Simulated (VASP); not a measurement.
## PbO: single point with PBEsol

PbO:

```xyz
2
Lattice="1.8306 1.0569 2.9887 -1.8306 1.0569 2.9887 0.0000 -2.1138 2.9887" Properties=species:S:1:pos:R:3 pbc="T T T"
Pb    0.0000    0.0000    0.0000
O     0.0000    0.0000    4.4831
```

```
Program             : VASP 6.6.1
Task                : single point
Functional          : PBEsol
Potentials or basis : VASP PAW PBE potentials, release 64 (Pb_d, O)
Cutoff              : 520 eV
k mesh              : 12 × 12 × 12
Occupations         : gaussian, width 0.02 eV
Spin                : no spin polarisation
```

```json
{
  "Pressure": "-0.1 GPa",
  "Band gap on the k mesh": "0.53 eV (least direct gap 0.55 eV)"
}
```

Levels at points of the mesh, in eV from the valence-band top:
| k point | band 7 | band 8 | band 9 | band 10 | band 11 | band 12 | band 13 | band 14 |
| --- | --- | --- | --- | --- | --- | --- | --- | --- |
| (0.00, 0.00, 0.00) | -7.46 | -2.51 | -2.51 | -2.51 | 8.54 | 8.54 | 8.54 | 10.20 |
| (0.50, 0.00, 0.00) | -8.64 | -2.06 | -2.06 | -0.20 | 0.53 | 5.05 | 5.05 | 10.15 |
| (0.50, 0.50, 0.00) | -5.99 | -5.57 | -3.56 | -3.56 | 4.05 | 6.44 | 6.44 | 6.49 |
| (0.50, 0.50, 0.50) | -8.64 | -2.06 | -2.06 | -0.20 | 0.53 | 5.05 | 5.05 | 10.15 |

Wall time 44 s on 1 thread of Intel(R) Xeon(R) 6975P-C (Granite Rapids), on a shared host, peak memory 0.24 GiB.

Caveat: the PAW data sets were made with another functional, which shifts forces and pressure a little; spin-orbit coupling is left out, which moves the levels of the heavy elements. A k mesh can miss the band edges.
